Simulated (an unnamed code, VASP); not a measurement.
Two plane-wave programs on InAs

The input POSCAR:

```
InAs
1.0
    0.0000000000      2.7219087330      3.8487789484
    2.7219087330      0.0000000000      3.8487789484
    2.7219087330      2.7219087330      0.0000000000
In As
1 1
Direct
    0.0000000000      0.0000000000      0.0000000000
    0.7500000000      0.7500000000      0.7500000000
```

Contents of INCAR.step1:

```
PREC     = Accurate       # precision mode
ENCUT    = 520            # plane-wave cutoff, eV
ISMEAR   = 0              # smearing method
SIGMA    = 0.03           # smearing width, eV
LREAL    = F              # projectors in reciprocal space
LASPH    = T              # aspherical terms in the spheres
NELM     = 100            # most SCF steps
NBANDS   = 16             # bands
GGA      = PE             # functional
ALGO     = Normal         # electronic algorithm
EDIFF    = 1E-4           # SCF threshold, eV
LWAVE    = T              # write WAVECAR
LCHARG   = F              # write CHGCAR
```

INCAR.step2

```
PREC     = Accurate       # precision mode
ENCUT    = 520            # plane-wave cutoff, eV
EDIFF    = 1E-7           # SCF threshold, eV
ISMEAR   = 0              # smearing method
SIGMA    = 0.03           # smearing width, eV
LREAL    = F              # projectors in reciprocal space
LASPH    = T              # aspherical terms in the spheres
NELM     = 100            # most SCF steps
ALGO     = Normal         # electronic algorithm
ISIF     = 2              # what is computed and relaxed
LWAVE    = F              # write WAVECAR
LCHARG   = T              # write CHGCAR
METAGGA  = R2SCAN         # meta-GGA
LMIXTAU  = T            
LELF     = T              # ELF
LVHAR    = T            
NBANDS   = 16             # bands
ISTART   = 1
```

File KPOINTS:

```
regular mesh
0
Gamma
  10 10 10
```

Input for the unnamed code:

```yaml
crystal:
  lattice:
    - [0.0, 2.721908733, 3.8487789484]
    - [2.721908733, 0.0, 3.8487789484]
    - [2.721908733, 2.721908733, 0.0]
  atoms:
    - { symbol: In, position: [0.0, 0.0, 0.0] }
    - { symbol: As, position: [0.75, 0.75, 0.75] }
basis:
  ecutwfc: 500
kpoints:
  mp_grid: { grid: [10, 10, 10] }
hamiltonian:
  xc: r2scan
scf:
  occupations: { method: gaussian, width: 0.03 }
output:
  forces: true
  stress: true
  eigenvalues: true
```

Alike in both runs: task single point; functional r2SCAN; k mesh 10 × 10 × 10; occupations gaussian, width 0.03 eV; no spin polarisation.

|  | VASP | unnamed code |
| --- | --- | --- |
| version | VASP 6.6.1 | unnamed code |
| potentials or method | VASP PAW PBE potentials, release 64 (In_d, As) | scalar-relativistic, plane waves, PAW |
| plane-wave cutoff (eV) | 520 | 500 |
| valence electrons in the cell | 18 | 28 |

The unnamed code gave:

- gap on the k mesh at the Fermi level (eV): none
- pressure (GPa): -1.0
- traceless stress, the component that is largest in VASP (GPa): -11.96

Question: Which values does VASP return?

Answer: gap on the k mesh at the Fermi level (eV): none; pressure (GPa): -1.0; traceless stress, the component that is largest in VASP (GPa): -11.94.

VASP's potentials were made for PBE, not for r2SCAN. A gap of «none» marks a metal or a gap that the smearing closes. VASP's potentials hold 18 valence electrons a cell and the unnamed code's 28, so a difference there can come from the potentials and not from the codes.

Run times:

- unnamed code: 49 s of wall time on 1 thread of an Intel Xeon at 2.5 GHz (Skylake/Cascade Lake), started by `dft run input.yaml --threads 1 --pin off --max-ram 2560MiB --backend cpu --events-out ev --progress --plain --runs-dir out`.

Each run was timed once on a shared host, so it is rough. A time includes anything else that the run computed. The unnamed code was a development build. These times show the scale of the cost.
